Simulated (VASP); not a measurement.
# H4CO in VASP: a series of runs

H4CO is run at these levels: r2SCAN; tasks: single point.

All numbers are computed with VASP 6.6.1; they aren't measurements. Logs are shortened: lines on timing, memory, paths and dates and some standing lists are left out, and cuts for length are marked.

## (1) The cell of the first run

The cell holds a disordered packing, 36 atoms: a = 7.380 Å, b = 7.380 Å, c = 7.380 Å, α = 90.00°, β = 90.00°, γ = 90.00°.

## (2) Single point, r2SCAN

Contents of POSCAR:

```
H4CO
1.0
    7.3803230000      0.0000000000      0.0000000000
    0.0000000000      7.3803230000      0.0000000000
    0.0000000000      0.0000000000      7.3803230000
C O H
6 6 24
Direct
    0.2056820548      0.6562856395      0.2529428590
    0.8016315817      0.4548852401      0.5668044610
    0.4608741379      0.8493801694      0.8858419882
   -0.0263267610      0.1326364713      0.0487241548
    0.5541762874      0.0613658779      0.3705393382
    0.0403369880      1.0190610899      0.5733353405
    0.2971956647      0.7124891417      0.4175020524
    0.9666243605      0.5372664584      0.6425193044
    0.4396149057      0.6898207572      0.7844372123
    0.1287477526      0.2024030656      0.1351702358
    0.6132116440     -0.1190598298      0.3624231622
   -0.1094396546      0.9042287174      0.6096616639
    0.0725036018      0.7087901166      0.2589182072
    0.4145753512      0.7631508811      0.3958634331
    0.2715870295      0.7095759901      0.1346147045
    0.2013191022      0.5074845640      0.2502871487
    0.7583136944      0.3358525094      0.6506896785
    1.0530839910      0.5374561520      0.5453419857
    0.7078280991      0.5652733627      0.5526993873
    0.8222268863      0.4072314992      0.4354009980
    0.5691756309      0.8324703404      0.9875448541
    0.3573962820      0.6986008607      0.6809729059
    0.4919432388      0.9643344878      0.8040975984
    0.3382778775      0.8730376706      0.9601476792
   -0.1072581783      0.0871913059      0.1716862528
    0.1961431769      0.2589317568      0.0339687030
   -0.0913239163      0.2278220072     -0.0321395148
    0.0037532233      0.0087394549     -0.0360553325
    0.4213365729      0.0675715683      0.3173980326
    0.7229222894     -0.1299672115      0.4349538631
    0.5391227457      0.1052392964      0.5123488498
    0.6399855399      0.1479610039      0.2926430185
   -0.0171130722      1.1540687311      0.5952855993
   -0.0823405696      0.7809414303      0.6374111269
    0.1597491058      0.9915419691      0.6549035862
    0.0970147242      1.0063922677      0.4322304051
```

Contents of INCAR.step1:

```
PREC = Accurate ; ENCUT = 580
ISMEAR = -1 ; SIGMA = 0.02
LREAL = Auto ; LASPH = T
NELM = 120 ; NBANDS = 66
GGA = PE ; ALGO = Normal
EDIFF = 1E-5 ; LWAVE = T
LCHARG = F ; GGA_COMPAT = F
```

Contents of INCAR.step2:

```
PREC = Accurate ; ENCUT = 580
EDIFF = 1E-6 ; ISMEAR = -1
SIGMA = 0.02 ; LREAL = Auto
LASPH = T ; NELM = 120
ALGO = Normal ; ISIF = 2
LWAVE = F ; LCHARG = F
METAGGA = R2SCAN ; LMIXTAU = T
NBANDS = 66 ; ISTART = 1
GGA_COMPAT = F
```

Contents of KPOINTS:

```
regular mesh
0
Gamma
  1 1 1
```

Potentials or basis: VASP PAW PBE potentials, release 64 (C, O, H).

Started as:

```sh
$ cat potpaw_PBE.64/C/POTCAR potpaw_PBE.64/O/POTCAR potpaw_PBE.64/H/POTCAR > POTCAR
$ cp INCAR.step1 INCAR
$ mpirun -np 1 vasp_gam > vasp.out
$ cp INCAR.step2 INCAR
$ mpirun -np 1 vasp_gam > vasp.out
```

OUTCAR:

```text
PREC = Accurate
   ENCUT = 580
   EDIFF = 1E-6
   ISMEAR = -1
   LREAL = Auto
   LASPH = T
   NELM = 120
   ISIF = 2
   METAGGA = R2SCAN
   ISTART = 1

 ion  position               nearest neighbor table
   1  0.206  0.656  0.253-  13 1.06  15 1.07  16 1.10   7 1.45
   2  0.802  0.455  0.567-  20 1.04  19 1.07  17 1.12   8 1.47
   3  0.461  0.849  0.886-  23 1.07  24 1.07  21 1.10   9 1.40
   4  0.974  0.133  0.049-  27 1.04  28 1.13  25 1.14  10 1.41
   5  0.554  0.061  0.371-  29 1.06  32 1.07  31 1.10  11 1.40
   6  0.040  0.019  0.573-  35 1.09  33 1.09  36 1.13  12 1.42
   7  0.297  0.712  0.418-  14 0.96   1 1.45
   8  0.967  0.537  0.643-  18 0.96   2 1.47
   9  0.440  0.690  0.784-  22 0.98   3 1.40
  10  0.129  0.202  0.135-  26 0.99   4 1.41
  11  0.613  0.881  0.362-  30 0.97   5 1.40
  12  0.891  0.904  0.610-  34 0.95   6 1.42
  13  0.073  0.709  0.259-   1 1.06
  14  0.415  0.763  0.396-   7 0.96
  15  0.272  0.710  0.135-   1 1.07
  16  0.201  0.507  0.250-   1 1.10
  17  0.758  0.336  0.651-   2 1.12
[... 17 lines left out ...]
  35  0.160  0.992  0.655-   6 1.09
  36  0.097  0.006  0.432-   6 1.13

  LATTYP: Found a simple cubic cell.
 ALAT       =     7.3803230000

  Lattice vectors:

 A1 = (   7.3803230000,   0.0000000000,   0.0000000000)
 A2 = (   0.0000000000,   7.3803230000,   0.0000000000)
 A3 = (   0.0000000000,   0.0000000000,   7.3803230000)

Analysis of symmetry for initial positions (statically):
=====================================================================
 Subroutine PRICEL returns:
 Original cell was already a primitive cell.

 Routine SETGRP: Setting up the symmetry group for a
 simple cubic supercell.

 Subroutine GETGRP returns: Found  1 space group operations
 (whereof  1 operations were pure point group operations)
 out of a pool of 48 trial point group operations.

The static configuration has the point symmetry C_1 .

Analysis of symmetry for dynamics (positions and initial velocities):
=====================================================================
 Subroutine PRICEL returns:
 Original cell was already a primitive cell.

 Routine SETGRP: Setting up the symmetry group for a
 simple cubic supercell.

 Subroutine GETGRP returns: Found  1 space group operations
 (whereof  1 operations were pure point group operations)
[... 147 lines left out ...]
   LREAL  =      T    real-space projection
   EDIFFG = 0.1E-04   stopping-criterion for IOM
   NSW    =      0    number of steps for IOM
   IBRION =     -1    ionic relax: 0-MD 1-quasi-New 2-CG
   NFREE  =      0    steps in history (QN), initial steepest desc. (CG)
   ISIF   =      2    stress and relaxation
   ISYM   =      2    0-nonsym 1-usesym 2-fastsym
   POTIM  = 0.5000    time-step for ionic-motion
   TEBEG  =    0.0;   TEEND  =   0.0 temperature during run
   PSTRESS=    0.0 pullay stress
   NELECT =      84.0000    total number of electrons
   NUPDOWN=      -1.0000    fix difference up-down
   EMIN   =  10.00;   EMAX   =-10.00  energy-range for DOS
   EFERMI =   0.00;   METHOD = LEGACY
   ISMEAR =    -1;   SIGMA  =   0.02  broadening in eV -4-tet -1-fermi 0-gaus
   EFERMI_NEDOS =   21; number of points for ismear=-14 and -15
   IALGO  =     38    algorithm
   IMIX   =      4    mixing-type and parameters
     AMIX     =   0.40;   BMIX     =  1.00
     AMIX_MAG =   1.60;   BMIX_MAG =  1.00
  volume/ion in A,a.u.               =      11.17        75.36
  Fermi-wavevector in a.u.,A,eV,Ry     =   0.971462  1.835797 12.840345  0.943739
  Thomas-Fermi vector in A             =   2.101681
   LORBIT       =      0    0 simple, 1 ext, 2 COOP (PROOUT), +10 PAW based schemes
   METAGGA = R2SCAN    functional components
   LHFCALC =     F    Hartree Fock is set to
   AEXX    =    0.0000 exact exchange contribution
   IVDW    =     0    specifies the selected vdW correction
   LEPSILON=     F    determine dielectric tensor
   LRPA    =     F    only Hartree local field effects (RPA)
 non-spin polarized calculation
  energy-cutoff  :      580.00
  volume of cell :      402.00
 maximum number of plane-waves:      6447
 NGX is ok and might be reduce to    60

 number of electron      84.0000007 magnetization

 Free energy of the ion-electron system (eV)
  ---------------------------------------------------
  ext. energy  EPLUGINS =         0.00000000
  ---------------------------------------------------
  free energy    TOTEN  =      -193.75755041 eV

  energy without entropy =     -193.75755041  energy(sigma->0) =     -193.75755041

 E-fermi :  -2.8418     XC(G=0):  -6.4670

 val. band max:       -3.3484955084   @ k =   0.0000   0.0000   0.0000
 cond. band min:       2.0138549967   @ k =   0.0000   0.0000   0.0000
 fundamental gap:      5.3623505051
 Fermi energy:        -2.8418219683

 k-point     1 :       0.0000    0.0000    0.0000
  band No.  band energies     occupation
      1     -24.4590      2.00000
      2     -24.2816      2.00000
      3     -24.2575      2.00000
      4     -23.9772      2.00000
      5     -23.6305      2.00000
      6     -23.4501      2.00000
[... 46 lines left out ...]
     53       5.3153      0.00000
     54       5.5743      0.00000
 [bands above 54 left out]

------------------------ aborting loop because EDIFF is reached ----------------------------------------

  FORCE on cell =-STRESS in cart. coord.  units (eV):
  Direction    XX          YY          ZZ          XY          YZ          ZX
  --------------------------------------------------------------------------------------
  -------------------------------------------------------------------------------------
  Total        5.9162353      3.4543349     -1.2400460     -1.7903677     -0.4935452      0.1067817
  in kB       23.5792459     13.7673044     -4.9422223     -7.1355377     -1.9670318      0.4255803
  external PRESSURE =      10.8014427 kB  Pullay stress =       0.0000000 kB

 VOLUME and BASIS-vectors are now :
 -----------------------------------------------------------------------------
  energy-cutoff  :      580.00
  volume of cell :      402.00
      direct lattice vectors                 reciprocal lattice vectors
     7.380323000  0.000000000  0.000000000     0.135495425  0.000000000  0.000000000
     0.000000000  7.380323000  0.000000000     0.000000000  0.135495425  0.000000000
     0.000000000  0.000000000  7.380323000     0.000000000  0.000000000  0.135495425

 POSITION                                       TOTAL-FORCE (eV/Angst)
 -----------------------------------------------------------------------------------
      1.51800      4.84360      1.86680         1.211346     -0.615772      1.139855
      5.91630      3.35720      4.18320         0.384745      0.228354      1.715556
      3.40140      6.26870      6.53780         0.049301     -0.524525      0.482070
      7.18602      0.97890      0.35960        -0.131994     -3.230661      2.268557
      4.09000      0.45290      2.73470        -0.130807      0.032424      1.207034
      0.29770      0.14068      4.23140         0.304896      0.007649     -1.174291
[... 28 lines left out ...]
      1.17900      7.31790      4.83340        -0.106712      0.044189      0.649934
      0.71600      0.04718      3.19000        -0.770499      0.110289      0.642051
 -----------------------------------------------------------------------------------
    total drift:                               -0.000981     -0.000483      0.001966

  FREE ENERGIE OF THE ION-ELECTRON SYSTEM (eV)
  ---------------------------------------------------
  free  energy   TOTEN  =      -193.7575504052 eV

  energy  without entropy=     -193.7575504052  energy(sigma->0) =     -193.75755041
```

OUTCAR.step1:

```text
PREC = Accurate
   ENCUT = 580
   ISMEAR = -1
   LREAL = Auto
   LASPH = T
   NELM = 120
[... 358 lines left out ...]
      4.09000      0.45290      2.73470        -0.059885     -0.028057      1.188643
      0.29770      0.14068      4.23140         0.236667     -0.064909     -1.124199
[... 28 lines left out ...]
      1.17900      7.31790      4.83340         0.055966      0.034892      0.725877
      0.71600      0.04718      3.19000        -0.661370      0.119910      0.480698
 -----------------------------------------------------------------------------------
    total drift:                                0.001007      0.000104      0.002058

  FREE ENERGIE OF THE ION-ELECTRON SYSTEM (eV)
  ---------------------------------------------------
  free  energy   TOTEN  =      -181.8236526513 eV

  energy  without entropy=     -181.8236526513  energy(sigma->0) =     -181.82365265
```

OSZICAR.step1:

```text
N       E                     dE             d eps       ncg     rms          rms(c)
DAV:   1     0.618999594292E+03    0.61900E+03   -0.45835E+04   140   0.125E+03
DAV:   2    -0.125482723487E+03   -0.74448E+03   -0.71481E+03   166   0.272E+02
DAV:   3    -0.197888356868E+03   -0.72406E+02   -0.71849E+02   160   0.906E+01
DAV:   4    -0.199447822064E+03   -0.15595E+01   -0.15535E+01   168   0.149E+01
DAV:   5    -0.199481235395E+03   -0.33413E-01   -0.33372E-01   176   0.206E+00    0.243E+01
DAV:   6    -0.184378352835E+03    0.15103E+02   -0.29953E+01   160   0.187E+01    0.116E+01
DAV:   7    -0.182214988966E+03    0.21634E+01   -0.33331E+00   168   0.655E+00    0.580E+00
DAV:   8    -0.181826764656E+03    0.38822E+00   -0.11092E+00   160   0.496E+00    0.108E+00
DAV:   9    -0.181816644392E+03    0.10120E-01   -0.19810E-01   168   0.232E+00    0.614E-01
DAV:  10    -0.181821301277E+03   -0.46569E-02   -0.40638E-02   152   0.803E-01    0.273E-01
DAV:  11    -0.181822759880E+03   -0.14586E-02   -0.12162E-02   152   0.514E-01    0.210E-01
DAV:  12    -0.181823628287E+03   -0.86841E-03   -0.50097E-03   136   0.344E-01    0.427E-02
DAV:  13    -0.181823711894E+03   -0.83606E-04   -0.72724E-04   160   0.121E-01    0.334E-02
DAV:  14    -0.181823667514E+03    0.44380E-04   -0.14952E-04   136   0.606E-02    0.144E-02
DAV:  15    -0.181823653748E+03    0.13766E-04   -0.29957E-05   152   0.242E-02    0.634E-03
DAV:  16    -0.181823652651E+03    0.10964E-05   -0.47862E-06   120   0.960E-03
   1 F= -.18182365E+03 E0= -.18182365E+03  d E =-.168933E-11
```

Run time: 5 min. Hardware: 1 thread of Intel Xeon 8481C, shared host; peak memory 0.53 GiB.

Results:

```
Free energy            : -193.7576 eV
Pressure               : 1.1 GPa
Largest force          : 3.950 eV/Å
Band gap on the k mesh : 5.36 eV
```

Forces in eV/Å, atoms in the order of the input:
```
C    1.211 -0.616  1.140
C    0.385  0.228  1.716
C    0.049 -0.525  0.482
C   -0.132 -3.231  2.269
C   -0.131  0.032  1.207
C    0.305  0.008 -1.174
O   -1.370 -0.583  0.265
O   -0.588 -0.539 -0.228
O    0.335 -1.035 -0.440
O    1.484  1.048 -1.481
O    0.069 -0.868 -0.416
O   -0.862  0.848 -0.398
H   -1.307  0.435 -0.035
H    1.111  0.268 -0.487
H    0.276 -0.033 -0.359
H   -0.012  0.201 -0.215
H    0.013  1.129 -0.240
H    0.530  0.042 -0.037
H   -0.985 -0.016  0.498
H    0.670 -0.740 -1.725
H   -0.162 -0.200 -0.409
H    0.210  0.388  0.319
H    0.272  0.864 -0.608
H   -0.655  0.635  0.433
H    0.027  0.299 -1.564
H   -0.047 -0.265  1.122
H   -1.152  1.407 -0.958
H   -0.146  0.721  0.537
H   -1.146  0.006 -0.739
H    0.210  0.137  0.380
H    0.378  0.216 -0.138
H    0.527  0.731 -0.250
H    0.636  0.084 -0.021
H    0.875 -1.231  0.264
H   -0.107  0.044  0.650
H   -0.770  0.110  0.642
```

Caveat: the k points lie up to 0.85 Å⁻¹ apart; the PAW data sets were made with another functional, which shifts forces and pressure a little.

## (3) Single point, r2SCAN

Contents of POSCAR:

```
H4CO
1.0
    7.3803230000      0.0000000000      0.0000000000
    0.0000000000      7.3803230000      0.0000000000
    0.0000000000      0.0000000000      7.3803230000
C O H
6 6 24
Direct
    0.2001944901      0.6592123407      0.2670072841
    0.8041924452      0.4622832903      0.5650023718
    0.4559150053      0.8636207386      0.8834843678
   -0.0258931757      0.1316744538      0.0508920816
    0.5430521130      0.0631408680      0.3676939343
    0.0316652808      1.0169744603      0.5747444929
    0.3011521311      0.7070693247      0.4227321758
    0.9684264496      0.5314537047      0.6395384050
    0.4422706161      0.6980453295      0.7847217527
    0.1386253691      0.1982162569      0.1268237176
    0.6147020937     -0.1200489464      0.3493749528
   -0.1153472551      0.8935787770      0.6007054163
    0.0599431759      0.7043865153      0.2712347414
    0.4183827727      0.7601699817      0.3852270422
    0.2597582789      0.7150500053      0.1440993843
    0.2059530457      0.5140018940      0.2478211319
    0.7579478568      0.3546321753      0.6580877287
    1.0685304695      0.5170369915      0.5553957462
    0.6926255125      0.5607613651      0.5677664785
    0.8414401375      0.4059171936      0.4362952678
    0.5573062317      0.8373210766      0.9917045636
    0.3640897560      0.7224480555      0.6864875697
    0.5104654634      0.9648222713      0.7959814225
    0.3305275392      0.9176969626      0.9441456695
   -0.1274740956      0.0958223644      0.1579605662
    0.2188251110      0.2444879445      0.0427217074
   -0.0926382219      0.2244346216     -0.0391310787
    0.0025066654      0.0023305213     -0.0223973937
    0.4092232820      0.0575178078      0.3084688841
    0.7233829739     -0.1242086559      0.4288023708
    0.5422933387      0.1112417438      0.5081213925
    0.6183740197      0.1661444899      0.2914100101
   -0.0044036013      1.1591633591      0.5967218508
   -0.0561357545      0.7795729266      0.6339559935
    0.1358883615      0.9875448541      0.6756208366
    0.0859311984      0.9976528128      0.4368914477
```

Contents of INCAR.step1:

```
ALGO = Normal ; EDIFF = 1E-5
ENCUT = 580 ; GGA = PE
GGA_COMPAT = F ; ISMEAR = -1
LASPH = T ; LCHARG = F
LREAL = Auto ; LWAVE = T
NBANDS = 66 ; NELM = 120
PREC = Accurate ; SIGMA = 0.02
```

Contents of INCAR.step2:

```
ALGO = Normal ; EDIFF = 1E-6
ENCUT = 580 ; GGA_COMPAT = F
ISIF = 2 ; ISMEAR = -1
ISTART = 1 ; LASPH = T
LCHARG = T ; LELF = T
LMIXTAU = T ; LREAL = Auto
LVHAR = T ; LWAVE = F
METAGGA = R2SCAN ; NBANDS = 66
NELM = 120 ; PREC = Accurate
SIGMA = 0.02
```

Contents of KPOINTS:

```
k-points
0
Gamma
  1 1 1
```

Potentials or basis: VASP PAW PBE potentials, release 64 (C, O, H).

Started as:

```sh
$ cat potpaw_PBE.64/C/POTCAR potpaw_PBE.64/O/POTCAR potpaw_PBE.64/H/POTCAR > POTCAR
$ cp INCAR.step1 INCAR
$ mpirun -np 1 vasp_gam > vasp.out
$ cp INCAR.step2 INCAR
$ mpirun -np 1 vasp_gam > vasp.out
```

Run time: 6.4 min. Hardware: 1 thread of Intel Xeon 8481C, shared host; peak memory 0.53 GiB.

Results (log left out):

| Item | Value |
| --- | --- |
| Free energy | -194.0544 eV |
| Pressure | 0.1 GPa |
| Largest force | 3.100 eV/Å |
| Band gap on the k mesh | 5.51 eV |

Forces in eV/Å, atoms in the order of the input:
```
C    0.441 -0.174 -0.680
C   -0.174 -0.638  0.986
C    0.924 -0.651  0.880
C   -0.008 -1.575  0.146
C    0.269 -0.328 -0.293
C    0.569 -0.082 -0.372
O    0.143  0.371  0.315
O    0.760  0.844  0.444
O    0.119  0.020  1.244
O   -1.804 -0.753  2.406
O    0.276  1.087  0.297
O    0.003  0.406  0.195
H   -0.233  0.128  0.343
H   -0.079 -0.191  0.232
H    0.059  0.224 -0.069
H   -0.303 -0.526  0.038
H    0.064 -0.060 -0.383
H   -0.296  0.019  0.159
H    0.472  0.194 -0.428
H   -0.677 -0.197 -0.772
H   -0.576  0.280 -0.269
H   -0.808 -0.155 -1.338
H    0.421  0.908 -0.510
H   -0.047 -0.435 -0.081
H    1.014  0.381 -0.281
H    1.142  0.817 -1.967
H   -0.068  0.592 -0.492
H   -0.282  0.522  0.140
H   -0.433  0.180  0.191
H   -0.277 -0.203 -0.017
H   -0.231 -0.336  0.036
H    0.272 -0.301 -0.161
H   -0.511 -0.187 -0.097
H   -0.526 -0.465 -0.078
H    0.243 -0.037 -0.167
H    0.142  0.320  0.400
```

Stress tensor (GPa, compression positive):
```
-0.47  0.72  0.27
 0.72 -0.18 -0.59
 0.27 -0.59  0.99
```

Levels at points of the mesh, in eV from the valence-band top:
```csv
k point,band 39,band 40,band 41,band 42,band 43,band 44,band 45,band 46
"(0.00, 0.00, 0.00)",-0.51,-0.49,-0.11,0.00,5.51,6.54,7.03,7.34
```

Caveat: the k points lie up to 0.85 Å⁻¹ apart; the PAW data sets were made with another functional, which shifts forces and pressure a little.

(Continued in part 2 of 2.)
